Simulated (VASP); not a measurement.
# W3N4 (Pm-3m) in VASP: a series of runs, part 2 of 2

VASP 6.6.1. The steps go on from the part before.

## Step 4: Relaxation of cell and atoms, PBEsol

Contents of INCAR:

```
PREC = Accurate
ENCUT = 600
EDIFF = 1E-7
ISMEAR = 0
SIGMA = 0.1
LREAL = False
LASPH = True
NELM = 60
ALGO = Normal
ISIF = 3
LWAVE = False
LCHARG = False
GGA = PS
IBRION = 2
NSW = 80
EDIFFG = -0.01
```

Contents of KPOINTS:

```
Automatic mesh
0
Gamma
  10 10 10
```

Contents of POSCAR:

```
W3N4
1.0
    4.1220000000      0.0000000000      0.0000000000
    0.0000000000      4.1220000000      0.0000000000
    0.0000000000      0.0000000000      4.1220000000
W N
3 4
Direct
    0.5000000000      0.5000000000      0.0000000000
    0.0000000000      0.5000000000      0.5000000000
    0.5000000000      0.0000000000      0.5000000000
    0.5000000000      0.5000000000      0.5000000000
    0.5000000000      0.0000000000      0.0000000000
    0.0000000000      0.5000000000      0.0000000000
    0.0000000000      0.0000000000      0.5000000000
```

On the command line:

```console
$ cat potpaw_PBE.64/W_sv/POTCAR potpaw_PBE.64/N/POTCAR > POTCAR
$ mpirun -np 1 vasp_std > vasp.out
```

Wall time 6.3 min (1 thread of AMD EPYC 9R45 (Zen 5), shared host); peak memory 0.27 GiB.

The run converged. Its results:

```yaml
Free_energy: -77.3240 eV
Relaxed_volume: 10.47 Å³/atom
Relaxed_cell: a = 4.185 Å, b = 4.185 Å, c = 4.185 Å, α = 90.00°, β = 90.00°, γ = 90.00°
Space_group_after_relaxing_to_0.1_Å: Pm-3m (No. 221)
Energy_gained_by_relaxing: 25.9 meV/atom
Ionic_steps: 4
Pressure_after_relaxing: 0.0 GPa
Band_gap_on_the_k_mesh: zero (bands 31 and 32 overlap by 2.52 eV)
```

Step by step:
| step | energy change (eV) | largest force (eV/Å) | pressure (GPa) | volume (Å³) |
| --- | --- | --- | --- | --- |
| 1 | 0.0000 | 0.0000 | 18.71 | 70.04 |
| 2 | 0.9209 | 0.0000 | -34.07 | 82.56 |
| 3 | -0.1809 | 0.0000 | -0.79 | 73.43 |
| 4 | -0.1813 | 0.0000 | -0.05 | 73.28 |

Final structure:
```yaml
crystal:
  lattice:
    - [4.18472, 0.00000, 0.00000]
    - [0.00000, 4.18472, 0.00000]
    - [0.00000, 0.00000, 4.18472]
  atoms:
    - { symbol: W, position: [0.50000, 0.50000, 0.00000] }
    - { symbol: W, position: [0.00000, 0.50000, 0.50000] }
    - { symbol: W, position: [0.50000, 0.00000, 0.50000] }
    - { symbol: N, position: [0.50000, 0.50000, 0.50000] }
    - { symbol: N, position: [0.50000, 0.00000, 0.00000] }
    - { symbol: N, position: [0.00000, 0.50000, 0.00000] }
    - { symbol: N, position: [0.00000, 0.00000, 0.50000] }
```

Levels at points of the mesh, in eV from the Fermi level:
```tsv
k point	band 29	band 30	band 31	band 32	band 33	band 34
(0.00, 0.00, 0.00)	-2.06	-2.06	-2.06	-0.83	-0.83	-0.83
(0.50, 0.00, 0.00)	-3.33	-1.67	-0.03	0.00	0.00	0.24
(0.50, 0.50, 0.00)	-0.53	0.35	0.38	0.55	0.55	1.28
(0.50, 0.50, 0.50)	1.15	1.15	1.15	1.69	1.69	1.69
```

Caveat: the PAW data sets were made with another functional, which shifts forces and pressure a little; spin-orbit coupling is left out, which moves the levels of the heavy elements. Zero-point motion and thermal expansion aren't in these numbers.

## Step 5: Relaxation of cell and atoms, PBE

Contents of INCAR:

```
SYSTEM = W3N4
  ALGO = Normal
  EDIFF = 1E-6
  EDIFFG = -0.01
  ENCUT = 600
  GGA = PE
  IBRION = 2
  ISIF = 3
  ISMEAR = 0
  LASPH = .TRUE.
  LCHARG = .FALSE.
  LREAL = .FALSE.
  LWAVE = .FALSE.
  NELM = 100
  NSW = 80
  PREC = Accurate
  SIGMA = 0.1
```

Contents of KPOINTS:

```
k-points
0
G
  10 10 10
  0 0 0
```

POSCAR is that of step 4.

On the command line:

```console
$ cat potpaw_PBE.64/W_sv/POTCAR potpaw_PBE.64/N/POTCAR > POTCAR
$ mpirun -np 1 vasp_std > vasp.out
```

It took 10 min on 1 thread of AMD EPYC 9R45 (Zen 5), shared host; peak memory 0.28 GiB.

The run converged. Its results:

```
Free energy                           : -72.6004 eV
Relaxed volume                        : 10.74 Å³/atom
Relaxed cell                          : a = 4.220 Å, b = 4.220 Å, c = 4.220 Å, α = 90.00°, β = 90.00°, γ = 90.00°
Space group after relaxing (to 0.1 Å) : Pm-3m (No. 221)
Energy gained by relaxing             : 61.7 meV/atom
Ionic steps                           : 16
Pressure after relaxing               : 0.1 GPa
Band gap on the k mesh                : zero (bands 31 and 32 overlap by 2.37 eV)
```

The path:
| step | energy change (eV) | largest force (eV/Å) | pressure (GPa) | volume (Å³) |
| --- | --- | --- | --- | --- |
| 1 | 0.0000 | 0.0000 | 28.76 | 70.04 |
| 2 | 1.7961 | 0.0000 | -41.15 | 89.87 |
| 3 | -0.4301 | 0.0000 | -1.64 | 75.54 |
| 4 | -0.4320 | 0.0000 | -0.20 | 75.21 |
| 5 | -0.4320 | 0.0000 | 0.30 | 75.11 |
| 6 | -0.4320 | 0.0000 | 0.31 | 75.11 |
| 7 | -0.4320 | 0.0000 | 0.29 | 75.12 |
| 8 | -0.4320 | 0.0000 | 0.26 | 75.12 |
| 9 | -0.4320 | 0.0000 | 0.26 | 75.12 |
| 10 | -0.4320 | 0.0000 | 0.26 | 75.12 |
| 11 | -0.4320 | 0.0000 | 0.26 | 75.12 |
| 12 | -0.4320 | 0.0000 | 0.26 | 75.12 |
| 13 | -0.4320 | 0.0000 | 0.26 | 75.12 |
| 14 | -0.4320 | 0.0000 | 0.26 | 75.12 |
| 15 | -0.4320 | 0.0000 | 0.20 | 75.13 |
| 16 | -0.4320 | 0.0000 | 0.14 | 75.15 |

Final structure:
```yaml
crystal:
  lattice:
    - [4.21991, 0.00000, 0.00000]
    - [0.00000, 4.21991, 0.00000]
    - [0.00000, 0.00000, 4.21991]
  atoms:
    - { symbol: W, position: [0.50000, 0.50000, 0.00000] }
    - { symbol: W, position: [0.00000, 0.50000, 0.50000] }
    - { symbol: W, position: [0.50000, 0.00000, 0.50000] }
    - { symbol: N, position: [0.50000, 0.50000, 0.50000] }
    - { symbol: N, position: [0.50000, 0.00000, 0.00000] }
    - { symbol: N, position: [0.00000, 0.50000, 0.00000] }
    - { symbol: N, position: [0.00000, 0.00000, 0.50000] }
```

Levels at points of the mesh, in eV from the Fermi level:
```tsv
k point	band 28	band 29	band 30	band 31	band 32	band 33	band 34	band 35
(0.00, 0.00, 0.00)	-3.37	-2.01	-2.01	-2.01	-0.78	-0.78	-0.78	-0.29
(0.50, 0.00, 0.00)	-3.53	-3.20	-1.56	-0.01	0.00	0.00	0.23	0.23
(0.50, 0.50, 0.00)	-1.40	-0.51	0.33	0.36	0.53	0.53	1.21	1.21
(0.50, 0.50, 0.50)	-2.71	1.08	1.08	1.08	1.61	1.61	1.61	2.54
```

Caveat: spin-orbit coupling is left out, which moves the levels of the heavy elements. Zero-point motion and thermal expansion aren't in these numbers.

## Step 6: Overview

| task | level | cell | k mesh | cutoff (eV) | gap on the mesh (eV) | pressure (GPa) | relaxed volume (Å³/atom) |
| --- | --- | --- | --- | --- | --- | --- | --- |
| single point | PBE | as given | 12 × 12 × 12 | 520 | none | 28.9 | - |
| single point | PBE | as given | 14 × 14 × 14 | 520 | none | 28.9 | - |
| relaxation of cell and atoms | PBEsol | relaxed | 10 × 10 × 10 | 600 | none | 0.0 | 10.47 |
| relaxation of cell and atoms | PBE | relaxed | 10 × 10 × 10 | 600 | none | 0.1 | 10.74 |

Alike in all rows: potentials or basis VASP PAW PBE potentials, release 64 (W_sv, N); no spin polarisation; smearing gaussian 0.1 eV.

Caveats: spin-orbit coupling is left out, which moves the levels of the heavy elements; the cell stands under pressure (at least some runs); the PAW data sets were made with another functional, which shifts forces and pressure a little (at least some runs).

Absolute energies hang on the potentials; compare differences alone.
